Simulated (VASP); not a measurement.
# Si (Fd-3m) in VASP: vibrations by perturbation theory with LDA

Aim: the vibrations by perturbation theory of Si with LDA.

All numbers are computed with VASP 6.6.1; they aren't measurements. Logs are shortened: lines on timing, memory, paths and dates and some standing lists are left out, and cuts for length are marked.

## Step 1: The cell of the first run

The structure is cubic, space group Fd-3m (No. 227). The conventional cell has a = 5.402 Å, b = 5.402 Å, c = 5.402 Å, α = 90.00°, β = 90.00°, γ = 90.00°. Within 3.1 Å of Si (site symmetry -43m) lie 4 Si at 2.34 Å.

## Step 2: Vibrations by perturbation theory, LDA

Contents of INCAR:

```
SYSTEM = Si
ALGO     = Normal         ! electronic algorithm
EDIFF    = 1E-8           ! SCF threshold, eV
ENCUT    = 500            ! plane-wave cutoff, eV
GGA_COMPAT= .FALSE.      
IBRION   = 8              ! ionic algorithm
ISIF     = 2              ! what is computed and relaxed
ISMEAR   = 0              ! smearing method
LASPH    = .TRUE.         ! aspherical terms in the spheres
LCHARG   = .FALSE.        ! write CHGCAR
LEPSILON = .TRUE.         ! dielectric tensor by DFPT
LREAL    = .FALSE.        ! projectors in reciprocal space
LWAVE    = .FALSE.        ! write WAVECAR
NELM     = 120            ! most SCF steps
NSW      = 1              ! ionic steps
PREC     = Accurate       ! precision mode
SIGMA    = 0.01           ! smearing width, eV
```

Contents of KPOINTS:

```
k-points
0
G
  10 10 10
  0 0 0
```

Contents of POSCAR:

```
Si
1.0
    0.0000000000      2.7009711366      2.7009711366
    2.7009711366      0.0000000000      2.7009711366
    2.7009711366      2.7009711366      0.0000000000
Si
2
Direct
    0.7500000000      0.7500000000      0.7500000000
    0.5000000000      0.5000000000      0.5000000000
```

Potentials or basis: VASP PAW LDA potentials, release 64 (Si).

Run with:

```bash
$ cat potpaw_LDA.64/Si/POTCAR > POTCAR
$ mpirun -np 1 vasp_std > vasp.out
```

OUTCAR:

```text
SYSTEM = Si
   EDIFF = 1E-8
   ENCUT = 500
   IBRION = 8
   ISIF = 2
   ISMEAR = 0
   LASPH = .TRUE.
   LEPSILON = .TRUE.
   LREAL = .FALSE.
   NELM = 120
   NSW = 1
   PREC = Accurate

 ion  position               nearest neighbor table
   1  0.750  0.750  0.750-   2 2.34   2 2.34   2 2.34   2 2.34
   2  0.500  0.500  0.500-   1 2.34   1 2.34   1 2.34   1 2.34

  LATTYP: Found a face centered cubic cell.
 ALAT       =     5.4019422732

  Lattice vectors:

 A1 = (   0.0000000000,   2.7009711366,   2.7009711366)
 A2 = (   2.7009711366,   0.0000000000,   2.7009711366)
 A3 = (   2.7009711366,   2.7009711366,   0.0000000000)

Analysis of symmetry for initial positions (statically):
=====================================================================
 Subroutine PRICEL returns:
 Original cell was already a primitive cell.

 Routine SETGRP: Setting up the symmetry group for a
 face centered cubic supercell.

 Subroutine GETGRP returns: Found 48 space group operations
 (whereof 24 operations were pure point group operations)
 out of a pool of 48 trial point group operations.

The static configuration has the point symmetry T_d .
 The point group associated with its full space group is O_h .

Analysis of symmetry for dynamics (positions and initial velocities):
=====================================================================
 Subroutine PRICEL returns:
 Original cell was already a primitive cell.

 Routine SETGRP: Setting up the symmetry group for a
 face centered cubic supercell.

 Subroutine GETGRP returns: Found 48 space group operations
 (whereof 24 operations were pure point group operations)
 out of a pool of 48 trial point group operations.

The dynamic configuration has the point symmetry T_d .
 The point group associated with its full space group is O_h .

 Subroutine INISYM returns: Found 48 space group operations
 (whereof 24 operations are pure point group operations),
 and found     1 'primitive' translations

----------------------------------------------------------------------------------------

                                     Primitive cell

  volume of cell :      39.4085

  direct lattice vectors                    reciprocal lattice vectors
     0.000000000  2.700971137  2.700971137    -0.185118602  0.185118602  0.185118602
     2.700971137  0.000000000  2.700971137     0.185118602 -0.185118602  0.185118602
     2.700971137  2.700971137  0.000000000     0.185118602  0.185118602 -0.185118602

  length of vectors
     3.819750013  3.819750013  3.819750013     0.320634824  0.320634824  0.320634824

  position of ions in fractional coordinates (direct lattice)
     0.750000000  0.750000000  0.750000000
     0.500000000  0.500000000  0.500000000

  ion indices of the primitive-cell ions
   primitive index   ion index
                 1           1
                 2           2

----------------------------------------------------------------------------------------

[... 411 lines left out ...]

  energy  without entropy=      -11.9190443789  energy(sigma->0) =      -11.91904438

 HEAD OF MICROSCOPIC STATIC DIELECTRIC TENSOR (INDEPENDENT PARTICLE, excluding Hartree and local field effects)
 ------------------------------------------------------
          14.521541    -0.000000     0.000000
           0.000000    14.521541     0.000000
          -0.000000     0.000000    14.521541
 ------------------------------------------------------

 Free energy of the ion-electron system (eV)
  ---------------------------------------------------
  ---------------------------------------------------
  free energy    TOTEN  =        -1.46734497 eV

  energy without entropy =       -1.46734497

------------------------ aborting loop because EDIFF is reached ----------------------------------------

--------------------------------------- Ionic step        2  -------------------------------------------

------------------------ aborting loop because EDIFF is reached ----------------------------------------

--------------------------------------- Ionic step        3  -------------------------------------------

------------------------ aborting loop because EDIFF is reached ----------------------------------------

 PIEZOELECTRIC TENSOR FIELD DIRECTION 3  (e Angst)
 -----------------------------------------------------------------------------
     0.00188  0.00000  0.00000           (  0.00001 -0.00000  0.00000)
     0.00000  0.00188  0.00000           ( -0.00000  0.00001  0.00000)
     0.00000  0.00000 -0.00809           (  0.00000  0.00000  0.00000)

 PIEZOELECTRIC TENSOR FIELD DIRECTION 3  (C/m^2)
 -----------------------------------------------------------------------------
     0.00076  0.00000  0.00000
     0.00000  0.00076  0.00000
     0.00000  0.00000 -0.00329

--------------------------------------- Ionic step        4  -------------------------------------------

 Free energy of the ion-electron system (eV)
  ---------------------------------------------------
  ---------------------------------------------------
  free energy    TOTEN  =        -0.01772309 eV

  energy without entropy =       -0.01772309

------------------------ aborting loop because EDIFF is reached ----------------------------------------

 INTERNAL STRAIN TENSOR  FOR ION    1  DIRECTION 1   (eV/Angst):
 -----------------------------------------------------------------------------
     0.00459  0.00000  0.00000
     0.00000 -0.00146 -9.65779
     0.00000 -9.65779 -0.00146

 MACROSCOPIC STATIC DIELECTRIC TENSOR (including local field effects in DFT)
 ------------------------------------------------------
          13.722957    -0.000000    -0.000000
          -0.000000    13.722957    -0.000000
           0.000000     0.000000    13.722957
 ------------------------------------------------------

 PIEZOELECTRIC TENSOR (including local field effects)  for field in x, y, z        (e  Angst)
          XX          YY          ZZ          XY          YZ          ZX
  --------------------------------------------------------------------------------
  x    -0.00000     0.00000     0.00000    -0.00000    -0.00000     0.00000
  y     0.00000     0.00000     0.00000    -0.00000     0.00000     0.00000
  z     0.00000     0.00000     0.00000     0.00000     0.00000     0.00000

 PIEZOELECTRIC TENSOR (including local field effects)  for field in x, y, z        (C/m^2)
          XX          YY          ZZ          XY          YZ          ZX
  --------------------------------------------------------------------------------
  x    -0.00000     0.00000     0.00000    -0.00000    -0.00000     0.00000
  y     0.00000     0.00000     0.00000    -0.00000     0.00000     0.00000
  z     0.00000     0.00000     0.00000     0.00000     0.00000     0.00000

 BORN EFFECTIVE CHARGES (including local field effects) (in |e|, cummulative output)
 ---------------------------------------------------------------------------------
 ion    1
    1     0.00000     0.00000     0.00000
    2     0.00000    -0.00000     0.00000
    3    -0.00000    -0.00000    -0.00000
 ion    2
    1     0.00000    -0.00000    -0.00000
    2     0.00000     0.00000     0.00000
    3     0.00000     0.00000     0.00000

 INTERNAL STRAIN TENSOR FOR ION    2 for displacements in x,y,z  (eV/Angst):
          X           Y           Z          XY          YZ          ZX
  --------------------------------------------------------------------------------
  x     0.00000     0.00000     0.00000     0.00000     9.65779     0.00000
  y     0.00000    -0.00000     0.00000     0.00000     0.00000     9.65779
  z     0.00000     0.00000     0.00000     9.65779     0.00000     0.00000

 SECOND DERIVATIVES (NOT SYMMETRIZED)
 ------------------------------------
               1X          1Y          1Z          2X          2Y          2Z
  1X   -13.599623    0.000000    0.000000   13.599623    0.000000    0.000000
  1Y     0.000000  -13.599623    0.000000    0.000000   13.599623    0.000000
  1Z     0.000000    0.000000  -13.599623    0.000000    0.000000   13.599623
  2X    13.599623    0.000000    0.000000  -13.599623    0.000000    0.000000
  2Y     0.000000   13.599623    0.000000    0.000000  -13.599623    0.000000
  2Z     0.000000    0.000000   13.599623    0.000000    0.000000  -13.599623

 Eigenvectors and eigenvalues of the dynamical matrix
 ----------------------------------------------------

   1 f  =   15.384803 THz    96.665570 2PiTHz  513.181800 cm-1    63.626405 meV
             X         Y         Z           dx          dy          dz
      4.051457  4.051457  4.051457     0.000000   -0.707107    0.000000
      2.700971  2.700971  2.700971     0.000000    0.707107    0.000000
[... 21 lines left out ...]
   6 f  =    0.000000 THz     0.000000 2PiTHz    0.000000 cm-1     0.000000 meV
             X         Y         Z           dx          dy          dz
      4.051457  4.051457  4.051457     0.000000    0.000000    0.707107
      2.700971  2.700971  2.700971     0.000000    0.000000    0.707107

--------------------------------------------------------------------------------------------------------

 MACROSCOPIC STATIC DIELECTRIC TENSOR IONIC CONTRIBUTION
 ------------------------------------------------------
           0.000000    -0.000000    -0.000000
          -0.000000     0.000000     0.000000
          -0.000000     0.000000     0.000000
 ------------------------------------------------------

 ELASTIC MODULI CONTR FROM IONIC RELAXATION (kBar)
 Direction    XX          YY          ZZ          XY          YZ          ZX
 --------------------------------------------------------------------------------
 XX          -0.0000     -0.0000     -0.0000     -0.0000     -0.0000     -0.0000
 YY          -0.0000     -0.0000     -0.0000     -0.0000     -0.0000      0.0000
 ZZ          -0.0000     -0.0000     -0.0000     -0.0000     -0.0000     -0.0000
 XY          -0.0000     -0.0000     -0.0000   -278.8361      0.0000      0.0000
 YZ          -0.0000     -0.0000     -0.0000      0.0000   -278.8361      0.0000
 ZX          -0.0000      0.0000     -0.0000      0.0000      0.0000   -278.8361
 --------------------------------------------------------------------------------

 PIEZOELECTRIC TENSOR IONIC CONTR  for field in x, y, z        (C/m^2)
          XX          YY          ZZ          XY          YZ          ZX
  --------------------------------------------------------------------------------
  x    -0.00000     0.00000    -0.00000    -0.00000     0.00000    -0.00000
  y     0.00000    -0.00000     0.00000     0.00000     0.00000     0.00000
  z     0.00000     0.00000     0.00000     0.00000     0.00000     0.00000
```

Run time: 2.4 min. Hardware: 1 thread of Intel Xeon 8481C, shared host; peak memory 0.23 GiB.

What came out:

- Electronic dielectric tensor (diagonal): 13.72
- Born charges (mean of the diagonal): Si +0.00 e
- Highest phonon frequency at Γ: 513 cm⁻¹

Phonon frequencies in cm⁻¹ (negative: imaginary):
```
              q point        frequencies
(0.000, 0.000, 0.000)  0 0 0 513 513 513
```

Electronic dielectric tensor:
```
13.72  0.00  0.00
 0.00 13.72  0.00
 0.00  0.00 13.72
```

Born effective charge tensors (e):
atom 1, Si
```
0.00 0.00 0.00
0.00 0.00 0.00
0.00 0.00 0.00
```
atom 2, Si
```
0.00 0.00 0.00
0.00 0.00 0.00
0.00 0.00 0.00
```
